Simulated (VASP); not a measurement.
Here is a VASP 6.6.1 calculation.

File INCAR:

```
SYSTEM = Rh
PREC = Accurate
ENCUT = 500
EDIFF = 1E-6
ISMEAR = 0
SIGMA = 0.1
LREAL = .FALSE.
LASPH = .TRUE.
NELM = 120
ALGO = Normal
ISIF = 2
LWAVE = .FALSE.
LCHARG = .TRUE.
GGA = PE
LELF = .TRUE.
LVHAR = .TRUE.
NBANDS = 14
GGA_COMPAT = .FALSE.
```

Contents of KPOINTS:

```
regular mesh
0
G
  16 16 16
  0 0 0
```

Contents of POSCAR:

```
Rh
1.0
    0.0000000000      1.9151786078      1.9151786078
    1.9151786078      0.0000000000      1.9151786078
    1.9151786078      1.9151786078      0.0000000000
Rh
1
Direct
    0.0000000000      0.0000000000      0.0000000000
```

Potentials or basis: VASP PAW PBE potentials, release 64 (Rh_pv).

The run is started by

```sh
$ cat potpaw_PBE.64/Rh_pv/POTCAR > POTCAR
$ mpirun -np 1 vasp_std > vasp.out
```

Q: Estimate the band gap on the k mesh.

A: Zero (an odd number of electrons rules out a gap without spin polarisation).

Q: Predict the pressure.

A: 0.1 GPa.

Caveat: the cell differs from its parent crystal (atoms taken out, then relaxed in part).

The PBE single point behind this needed 19 s of wall time on one MPI rank of AMD EPYC 7R43 (Zen 3). The host was shared with other jobs.
